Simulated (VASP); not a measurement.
A run of VASP 6.6.1 is set up as follows.

INCAR

```
  PREC = Accurate
  ENCUT = 520
  EDIFF = 1E-6
  ISMEAR = 0
  SIGMA = 0.1
  LREAL = False
  LASPH = True
  NELM = 150
  ALGO = Normal
  ISIF = 2
  LWAVE = False
  LCHARG = False
  ISPIN = 2
  MAGMOM = 0 1 1 1
  LORBIT = 11
  LMAXMIX = 4
  GGA = PE
  NBANDS = 34
```

The input KPOINTS:

```
Automatic mesh
0
Gamma
  8 8 8
```

Contents of POSCAR:

```
Mo3H
1.0
   -1.5637786970      1.5637786970      5.1344407207
    1.5637786970     -1.5637786970      5.1344407207
    1.5637786970      1.5637786970     -5.1344407207
H Mo
1 3
Direct
    0.5000000000      0.5000000000      0.0000000000
    0.6805135108      0.6805135108      0.0000000000
    0.3194864892      0.3194864892      0.0000000000
    0.0000000000      0.0000000000      0.0000000000
```

Potentials or basis: VASP PAW PBE potentials, release 64 (H, Mo_sv).

The run is started by

```console
$ cat potpaw_PBE.64/H/POTCAR potpaw_PBE.64/Mo_sv/POTCAR > POTCAR
$ mpirun -np 1 vasp_std > vasp.out
```

Problem. What does it give for the pressure?

Solution. 0.3 GPa.

Problem. Predict the net moment.

Solution. 0.00 μB per cell.

Problem. Estimate the largest force.

Solution. 0.017 eV/Å.

Stress tensor (GPa, compression positive):
```
0.26 0.00 0.00
0.00 0.26 0.00
0.00 0.00 0.48
```

Timing: the PBE single point behind this (4 atoms in its input) took 7.9 min of wall time on one MPI rank of Intel Xeon 8259CL. The host was shared, so the time is rough.
